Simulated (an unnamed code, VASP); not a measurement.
P: VASP beside the unnamed code

```
P
1.0
    -4.10959    4.10959    2.44758
     4.10959   -4.10959    2.44758
     4.10959    4.10959   -2.44758
P
8
Cartesian
  -1.2342 2.8754 1.1154
  1.2342 5.3438 1.1154
  5.3438 -1.2342 1.1154
  2.8754 1.2342 1.1154
  1.2342 2.8754 1.3321
  -1.2342 5.3438 1.3321
  2.8754 -1.2342 1.3321
  5.3438 1.2342 1.3321
```

Alike in both runs: functional PBE; k mesh 4 × 4 × 4; occupations gaussian, width 0.1 eV; no spin polarisation.

The unnamed code relaxed the structure, and its values are those at the end. VASP's run is a single point on that final structure, the one shown.

|  | VASP | unnamed code |
| --- | --- | --- |
| version | VASP 6.6.1 | unnamed code |
| potentials or method | VASP PAW PBE potentials, release 64 (P) | scalar-relativistic, plane waves, PAW |
| plane-wave cutoff (eV) | 520 | 420 |
| valence electrons in the cell | 40 | 40 |

The unnamed code gave:

- gap on the k mesh at the Fermi level (eV): none
- pressure (GPa): 0.0
- rms of the force components (eV/Å): 0.005

Question: Estimate VASP's values.

Answer: gap on the k mesh at the Fermi level (eV): none; pressure (GPa): -0.2; rms of the force components (eV/Å): 0.026.

A gap of «none» marks a metal or a gap that the smearing closes. The functional is the same, so the differences come from potentials, cutoffs and numerics.

The k mesh is coarse, so the values compare programs but aren't converged.

Cost of the runs:

|  | VASP | unnamed code |
| --- | --- | --- |
| wall time | not given | 65 s |
| run on | 1 core | 1 thread |
| processor | AMD EPYC 9R45 (Zen 5) | Arm Neoverse V1 |
| launch command | `mpirun -np 1 vasp_std > vasp.out` | `dft run input.yaml --threads 1 --pin off --max-ram 2560MiB --backend cpu --events-out ev --progress --plain --runs-dir out` |

Each time is that of a single run on a host shared with other jobs, which can slow it. The unnamed code's time covers its whole relaxation, of 17 steps. The unnamed code was a development build. These times show the scale of the cost.
